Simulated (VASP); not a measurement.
# Si2I (P4/nmm) in VASP: further runs

Si2I is run at these levels: PBE; tasks: single point, relaxation of cell and atoms.

Everything below comes from runs of VASP 6.6.1. Logs are shortened: lines on timing, memory, paths and dates and some standing lists are left out, and cuts for length are marked.

### Step 1. The cell of the first run

Symmetry: P4/nmm, No. 129, tetragonal system. The conventional cell has a = 3.623 Å, b = 3.623 Å, c = 11.687 Å, α = 90.00°, β = 90.00°, γ = 90.00°. Within 3.4 Å of Si (site symmetry 4mm) lie 9 Si at 2.49 to 3.33 Å. Si (site symmetry 4mm) has 5 Si at 2.49 to 2.59 Å and 1 I at 2.56 Å within 3.3 Å. Within 3.4 Å of I (site symmetry 4mm) lie 1 Si at 2.56 Å.

The cell was generated, and may not be a known phase.

### Step 2. Single point, PBE

Contents of INCAR:

```
PREC = Accurate
ENCUT = 520
EDIFF = 1E-6
ISMEAR = 0
SIGMA = 0.1
LREAL = False
LASPH = True
NELM = 60
ALGO = Normal
ISIF = 2
LWAVE = False
LCHARG = False
GGA = PE
NBANDS = 24
```

Contents of KPOINTS:

```
Automatic mesh
0
Gamma
  10 10 4
```

Contents of POSCAR:

```
Si2I
1.0
    3.6231596770      0.0000000000      0.0000000000
    0.0000000000      3.6231596770      0.0000000000
    0.0000000000      0.0000000000     11.6872244315
Si I
4 2
Direct
    0.5000000000      0.0000000000      0.9088339664
    0.0000000000      0.5000000000      0.0911660336
    0.5000000000      0.0000000000      0.1220863817
    0.0000000000      0.5000000000      0.8779136183
    0.5000000000      0.0000000000      0.3411723871
    0.0000000000      0.5000000000      0.6588276129
```

Potentials or basis: VASP PAW PBE potentials, release 64 (Si, I).

Command:

```sh
cat potpaw_PBE.64/Si/POTCAR potpaw_PBE.64/I/POTCAR > POTCAR
mpirun -np 1 vasp_std > vasp.out
```

OUTCAR:

```text
PREC = Accurate
   ENCUT = 520
   EDIFF = 1E-6
   ISMEAR = 0
   LREAL = False
   LASPH = True
   NELM = 60
   ISIF = 2
   GGA = PE

 ion  position               nearest neighbor table
   1  0.500  0.000  0.909-   3 2.49   4 2.59   4 2.59   4 2.59   4 2.59
   2  0.000  0.500  0.091-   4 2.49   3 2.59   3 2.59   3 2.59   3 2.59
   3  0.500  0.000  0.122-   1 2.49   5 2.56   2 2.59   2 2.59   2 2.59   2 2.59
   4  0.000  0.500  0.878-   2 2.49   6 2.56   1 2.59   1 2.59   1 2.59   1 2.59
   5  0.500  0.000  0.341-   3 2.56
   6  0.000  0.500  0.659-   4 2.56

  LATTYP: Found a simple tetragonal cell.
 ALAT       =     3.6231596770
 C/A-ratio  =     3.2256995201

  Lattice vectors:

 A1 = (   3.6231596770,   0.0000000000,   0.0000000000)
 A2 = (   0.0000000000,   3.6231596770,   0.0000000000)
 A3 = (   0.0000000000,   0.0000000000,  11.6872244315)

Analysis of symmetry for initial positions (statically):
=====================================================================
 Subroutine PRICEL returns:
 Original cell was already a primitive cell.

 Routine SETGRP: Setting up the symmetry group for a
 simple tetragonal supercell.

 Subroutine GETGRP returns: Found 16 space group operations
 (whereof  8 operations were pure point group operations)
 out of a pool of 16 trial point group operations.

The static configuration has the point symmetry D_2d.
 The point group associated with its full space group is D_4h.

Analysis of symmetry for dynamics (positions and initial velocities):
=====================================================================
 Subroutine PRICEL returns:
 Original cell was already a primitive cell.

 Routine SETGRP: Setting up the symmetry group for a
 simple tetragonal supercell.

 Subroutine GETGRP returns: Found 16 space group operations
 (whereof  8 operations were pure point group operations)
 out of a pool of 16 trial point group operations.

The dynamic configuration has the point symmetry D_2d.
 The point group associated with its full space group is D_4h.

 Subroutine INISYM returns: Found 16 space group operations
 (whereof  8 operations are pure point group operations),
 and found     1 'primitive' translations

----------------------------------------------------------------------------------------

                                     Primitive cell

  volume of cell :     153.4215

  direct lattice vectors                    reciprocal lattice vectors
     3.623159677  0.000000000  0.000000000     0.276002188  0.000000000  0.000000000
     0.000000000  3.623159677  0.000000000     0.000000000  0.276002188  0.000000000
     0.000000000  0.000000000 11.687224432     0.000000000  0.000000000  0.085563515

  length of vectors
     3.623159677  3.623159677 11.687224432     0.276002188  0.276002188  0.085563515

  position of ions in fractional coordinates (direct lattice)
     0.500000000  0.000000000  0.908833966
     0.000000000  0.500000000  0.091166034
     0.500000000  0.000000000  0.122086382
     0.000000000  0.500000000  0.877913618
     0.500000000  0.000000000  0.341172387
     0.000000000  0.500000000  0.658827613

  ion indices of the primitive-cell ions
   primitive index   ion index
                 1           1
                 2           2
                 3           3
                 4           4
                 5           5
                 6           6

----------------------------------------------------------------------------------------

 KPOINTS: Automatic mesh

Automatic generation of k-mesh.
 Grid dimensions read from file:
 generate k-points for:   10   10    4

 Generating k-lattice:

  Cartesian coordinates                     Fractional coordinates (reciprocal lattice)
     0.027600219  0.000000000  0.000000000     0.100000000  0.000000000  0.000000000
     0.000000000  0.027600219  0.000000000     0.000000000  0.100000000  0.000000000
     0.000000000  0.000000000  0.021390879     0.000000000  0.000000000  0.250000000

  Length of vectors
     0.027600219  0.027600219  0.021390879

  Shift w.r.t. Gamma in fractional coordinates (k-lattice)
     0.000000000  0.000000000  0.000000000

 Subroutine IBZKPT returns following result:
 ===========================================

 Found     63 irreducible k-points:

 Following reciprocal coordinates:
            Coordinates               Weight
  0.000000  0.000000  0.000000      1.000000
  0.100000  0.000000  0.000000      4.000000
  0.200000  0.000000  0.000000      4.000000
  0.300000  0.000000  0.000000      4.000000
  0.400000  0.000000  0.000000      4.000000
  0.500000  0.000000  0.000000      2.000000
[... 16 lines left out ...]
  0.100000  0.000000  0.250000      8.000000
  0.200000  0.000000  0.250000      8.000000
 [... further k-points ...]
   k-points           NKPTS =     63   k-points in BZ     NKDIM =     63   number of bands    NBANDS=     24
   number of dos      NEDOS =    301   number of ions     NIONS =      6
   total plane-waves  NPLWV =  70560
   dimension x,y,z NGX =    28 NGY =   28 NGZ =   90
   dimension x,y,z NGXF=    56 NGYF=   56 NGZF=  180
   ions per type =               4   2
   NGX,Y,Z   is equivalent  to a cutoff of  12.85, 12.85, 12.80 a.u.
   NGXF,Y,Z  is equivalent  to a cutoff of  25.70, 25.70, 25.60 a.u.
 SYSTEM =  unknown system
   PREC   = accura    normal or accurate (medium, high low for compatibility)
   ISTART =      0    job   : 0-new  1-cont  2-samecut
   ICHARG =      2    charge: 1-file 2-atom 10-const
   ISPIN  =      1    spin polarized calculation?
   LNONCOLLINEAR =      F non collinear calculations
   LSORBIT =      F    spin-orbit coupling
   LASPH  =      T    aspherical Exc in radial PAW
   ENCUT  =  520.0 eV  38.22 Ry    6.18 a.u.   6.74  6.74 21.73*2*pi/ulx,y,z
   NELM   =     60;   NELMIN=  2; NELMDL= -5     # of ELM steps
   EDIFF  = 0.1E-05   stopping-criterion for ELM
   LREAL  =      F    real-space projection
[... 7 lines left out ...]
   TEBEG  =    0.0;   TEEND  =   0.0 temperature during run
   PSTRESS=    0.0 pullay stress
   NELECT =      30.0000    total number of electrons
   NUPDOWN=      -1.0000    fix difference up-down
   EMIN   =  10.00;   EMAX   =-10.00  energy-range for DOS
   EFERMI =   0.00;   METHOD = LEGACY
   ISMEAR =     0;   SIGMA  =   0.10  broadening in eV -4-tet -1-fermi 0-gaus
   EFERMI_NEDOS =   21; number of points for ismear=-14 and -15
   IALGO  =     38    algorithm
   IMIX   =      4    mixing-type and parameters
     AMIX     =   0.40;   BMIX     =  1.00
     AMIX_MAG =   1.60;   BMIX_MAG =  1.00
  volume/ion in A,a.u.               =      25.57       172.56
  Fermi-wavevector in a.u.,A,eV,Ry     =   0.950210  1.795637 12.284699  0.902900
  Thomas-Fermi vector in A             =   2.078566
   LORBIT       =      0    0 simple, 1 ext, 2 COOP (PROOUT), +10 PAW based schemes
   GGA     = PE    functional components
   LHFCALC =     F    Hartree Fock is set to
   AEXX    =    0.0000 exact exchange contribution
   IVDW    =     0    specifies the selected vdW correction
   LEPSILON=     F    determine dielectric tensor
   LRPA    =     F    only Hartree local field effects (RPA)
 non-spin polarized calculation
 Gauss-broadening in eV      SIGMA  =   0.10
  energy-cutoff  :      520.00
  volume of cell :      153.42
 maximum number of plane-waves:      4180
 NGX is ok and might be reduce to    28

 number of electron      29.9999996 magnetization

 Free energy of the ion-electron system (eV)
  ---------------------------------------------------
  ext. energy  EPLUGINS =         0.00000000
  ---------------------------------------------------
  free energy    TOTEN  =       -22.85432763 eV

  energy without entropy =      -22.84612691  energy(sigma->0) =      -22.85022727

 E-fermi :   5.2928     XC(G=0):  -9.0782

 val. band max:        5.2843744097   @ k =   0.3000   0.0000   0.5000
 cond. band min:       5.3045722521   @ k =   0.5000   0.1000   0.5000
 fundamental gap:      0.0201978425
 Fermi energy:         5.2928252348

 k-point     1 :       0.0000    0.0000    0.0000
  band No.  band energies     occupation
      1      -8.2874      2.00000
      2      -8.0637      2.00000
      3      -6.7486      2.00000
      4      -4.3786      2.00000
      5      -0.5540      2.00000
      6       1.5784      2.00000
[... 16 lines left out ...]
     23      11.4298      0.00000
     24      11.4298      0.00000

 k-point     2 :       0.1000    0.0000    0.0000
  band No.  band energies     occupation
      1      -8.2256      2.00000
      2      -8.0126      2.00000
      3      -6.6534      2.00000
      4      -4.2818      2.00000
      5      -0.4869      2.00000
      6       0.9101      2.00000
[... 16 lines left out ...]
     23      11.1849      0.00000
     24      11.2139      0.00000

 k-point     3 :       0.2000    0.0000    0.0000
  band No.  band energies     occupation
      1      -8.0547      2.00000
      2      -7.8731      2.00000
      3      -6.3669      2.00000
      4      -3.9943      2.00000
      5      -0.5165      2.00000
      6      -0.3226      2.00000
[... 16 lines left out ...]
     23      10.9325      0.00000
     24      11.0066      0.00000
[... 514 lines left out ...]
 k-point    23 :       0.1000    0.0000    0.2500
  band No.  band energies     occupation
      1      -8.1991      2.00000
      2      -8.0490      2.00000
      3      -6.6318      2.00000
      4      -4.3131      2.00000
      5      -0.3362      2.00000
      6       0.8465      2.00000
[... 16 lines left out ...]
     23      11.1801      0.00000
     24      11.4853      0.00000

 k-point    24 :       0.2000    0.0000    0.2500
  band No.  band energies     occupation
      1      -8.0313      2.00000
      2      -7.9035      2.00000
      3      -6.3502      2.00000
      4      -4.0215      2.00000
      5      -0.5361      2.00000
      6      -0.1713      2.00000
[... 16 lines left out ...]
     23      10.9532      0.00000
     24      11.0927      0.00000

 [... further k-points ...]

------------------------ aborting loop because EDIFF is reached ----------------------------------------

  FORCE on cell =-STRESS in cart. coord.  units (eV):
  Direction    XX          YY          ZZ          XY          YZ          ZX
  --------------------------------------------------------------------------------------
  -------------------------------------------------------------------------------------
  Total        0.0069290      0.0069290     -0.0497491      0.0000000      0.0000000     -0.0000000
  in kB        0.0723590      0.0723590     -0.5195290      0.0000000      0.0000000     -0.0000000
  external PRESSURE =      -0.1249370 kB  Pullay stress =       0.0000000 kB

 VOLUME and BASIS-vectors are now :
 -----------------------------------------------------------------------------
  energy-cutoff  :      520.00
  volume of cell :      153.42
      direct lattice vectors                 reciprocal lattice vectors
     3.623159677  0.000000000  0.000000000     0.276002188  0.000000000  0.000000000
     0.000000000  3.623159677  0.000000000     0.000000000  0.276002188  0.000000000
     0.000000000  0.000000000 11.687224432     0.000000000  0.000000000  0.085563515

 POSITION                                       TOTAL-FORCE (eV/Angst)
 -----------------------------------------------------------------------------------
      1.81158      0.00000     10.62175        -0.000000      0.000000      0.002506
      0.00000      1.81158      1.06548        -0.000000      0.000000     -0.002506
      1.81158      0.00000      1.42685         0.000000      0.000000      0.001948
      0.00000      1.81158     10.26037        -0.000000      0.000000     -0.001948
      1.81158      0.00000      3.98736         0.000000      0.000000     -0.005128
      0.00000      1.81158      7.69987        -0.000000      0.000000      0.005128
 -----------------------------------------------------------------------------------
    total drift:                               -0.000000     -0.000000     -0.000000

  FREE ENERGIE OF THE ION-ELECTRON SYSTEM (eV)
  ---------------------------------------------------
  free  energy   TOTEN  =       -22.8543276336 eV

  energy  without entropy=      -22.8461269086  energy(sigma->0) =      -22.85022727
```

Wall time 2.6 min (1 thread of Intel Xeon Platinum 8488C (Sapphire Rapids), shared host); peak memory 0.35 GiB.

What came out:

```
Free energy            : -22.8543 eV
Pressure               : 0.0 GPa
Largest force          : 0.005 eV/Å
Band gap on the k mesh : zero (bands 15 and 16 overlap by 3.25 eV)
```

Forces in eV/Å, atoms in the order of the input:
```
Si   0.000  0.000  0.003
Si   0.000  0.000 -0.003
Si   0.000  0.000  0.002
Si   0.000  0.000 -0.002
I    0.000  0.000 -0.005
I    0.000  0.000  0.005
```

Levels at points of the mesh, in eV from the Fermi level:
| k point | band 11 | band 12 | band 13 | band 14 | band 15 | band 16 | band 17 | band 18 | band 19 | band 20 |
| --- | --- | --- | --- | --- | --- | --- | --- | --- | --- | --- |
| (0.00, 0.00, 0.00) | -1.16 | -1.16 | -0.46 | -0.46 | 0.39 | 0.39 | 0.84 | 2.12 | 2.86 | 3.90 |
| (0.50, 0.00, 0.00) | -0.42 | -0.42 | -0.14 | -0.14 | 0.53 | 0.53 | 2.22 | 2.22 | 2.35 | 2.35 |
| (0.50, 0.50, 0.00) | -3.32 | -3.32 | -2.72 | -2.72 | -2.51 | -2.51 | 0.97 | 0.97 | 2.77 | 2.77 |
| (0.00, 0.00, 0.50) | -1.22 | -1.22 | -0.32 | -0.32 | 0.28 | 0.28 | 1.30 | 2.13 | 2.70 | 2.91 |
| (0.50, 0.00, 0.50) | -0.44 | -0.44 | -0.42 | -0.42 | 0.53 | 0.53 | 2.22 | 2.22 | 2.27 | 2.27 |
| (0.50, 0.50, 0.50) | -3.09 | -3.09 | -2.74 | -2.74 | -2.72 | -2.72 | 1.09 | 1.09 | 3.01 | 3.01 |

Caveat: spin-orbit coupling is left out, which moves the levels of the heavy elements; this functional lacks dispersion, which binds layers or chains, so the pressure and a relaxed spacing across them are unreliable.

(Part 1 of 2 ends here.)

The gap in the log of VASP goes by the Fermi energy; the results here count the filled bands.